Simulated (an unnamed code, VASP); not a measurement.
# One calculation of BaH2, two programs

Contents of INCAR:

```
SYSTEM = BaH2
PREC = Accurate
ENCUT = 520
EDIFF = 1E-6
ISMEAR = -1
SIGMA = 0.05
LREAL = .False.
LASPH = .True.
NELM = 60
ALGO = Normal
ISIF = 2
LWAVE = .False.
LCHARG = .False.
GGA = PS
NBANDS = 36
```

The input KPOINTS:

```
Automatic mesh
0
Gamma
  4 7 4
  0 0 0
```

The input POSCAR:

```
BaH2
1.0
    6.9252102899      0.0000000000      0.0000000000
    0.0000000000      4.2497462439      0.0000000000
    0.0000000000      0.0000000000      8.0121175586
Ba H
4 8
Direct
    0.7397100000      0.7500000000      0.1113700000
    0.7602900000      0.2500000000      0.6113700000
    0.2397100000      0.7500000000      0.3886300000
    0.2602900000      0.2500000000      0.8886300000
    0.3540000000      0.7500000000      0.0865000000
    0.1460000000      0.2500000000      0.5865000000
    0.8540000000      0.7500000000      0.4135000000
    0.6460000000      0.2500000000      0.9135000000
    0.9570000000      0.7500000000      0.8260000000
    0.5430000000      0.2500000000      0.3260000000
    0.4570000000      0.7500000000      0.6740000000
    0.0430000000      0.2500000000      0.1740000000
```

input.yaml

```yaml
crystal:
  lattice:
    - [6.9252102899, 0.0, 0.0]
    - [0.0, 4.2497462439, 0.0]
    - [0.0, 0.0, 8.0121175586]
  atoms:
    - { symbol: Ba, position: [0.73971, 0.75, 0.11137] }
    - { symbol: Ba, position: [0.76029, 0.25, 0.61137] }
    - { symbol: Ba, position: [0.23971, 0.75, 0.38863] }
    - { symbol: Ba, position: [0.26029, 0.25, 0.88863] }
    - { symbol: H, position: [0.354, 0.75, 0.0865] }
    - { symbol: H, position: [0.146, 0.25, 0.5865] }
    - { symbol: H, position: [0.854, 0.75, 0.4135] }
    - { symbol: H, position: [0.646, 0.25, 0.9135] }
    - { symbol: H, position: [0.957, 0.75, 0.826] }
    - { symbol: H, position: [0.543, 0.25, 0.326] }
    - { symbol: H, position: [0.457, 0.75, 0.674] }
    - { symbol: H, position: [0.043, 0.25, 0.174] }
hamiltonian:
  xc: pbesol
  pseudopotentials: { kind: paw }
kpoints:
  mp_grid: { grid: [4, 7, 4] }
scf:
  occupations: { method: fermi_dirac, width: 0.05 }
output:
  forces: true
  stress: true
  eigenvalues: true
```

Alike in both runs: task single point; functional PBEsol; k mesh 4 × 7 × 4; occupations fermi-dirac, width 0.05 eV; no spin polarisation.

```csv
,VASP,unnamed code
version,VASP 6.6.1,unnamed code
potentials or method,"VASP PAW PBE potentials, release 64 (Ba_sv, H)",unnamed-code PAW
plane-wave cutoff (eV),520,420
valence electrons in the cell,48,48
```

VASP gave:

| Item | Value |
| --- | --- |
| gap on the k mesh at the Fermi level (eV) | 2.77 |
| least direct gap on the mesh (eV) | 3.21 |
| pressure (GPa) | -2.5 |
| traceless stress, the component that is largest in VASP (GPa) | -0.62 |
| rms of the force components (eV/Å) | 0.119 |

**Question.** Estimate the unnamed code's values.

**Answer.** gap on the k mesh at the Fermi level (eV): 2.80; least direct gap on the mesh (eV): 3.25; pressure (GPa): -2.8; traceless stress, the component that is largest in VASP (GPa): -0.56; rms of the force components (eV/Å): 0.114.

VASP's potentials were made for PBE, not for PBEsol. Atom by atom the forces differ by 0.006 eV/Å (rms over components).

Neither program's run includes spin-orbit coupling. Noted on the unnamed code's run: odd divisions of the mesh miss points on the zone boundary, where band edges often lie, so the gap on the mesh can be too wide.

Cost of the runs:

- unnamed code: 4.3 s of wall time on 4 threads of an Arm Neoverse V2, started by `dft run input.yaml --threads 4 --pin off --max-ram 11264MiB --backend cpu --events-out ev --progress --plain --runs-dir out`.

Each run was timed once on a shared host, so it is rough. A time includes anything else that the run computed. The unnamed code was a development build.
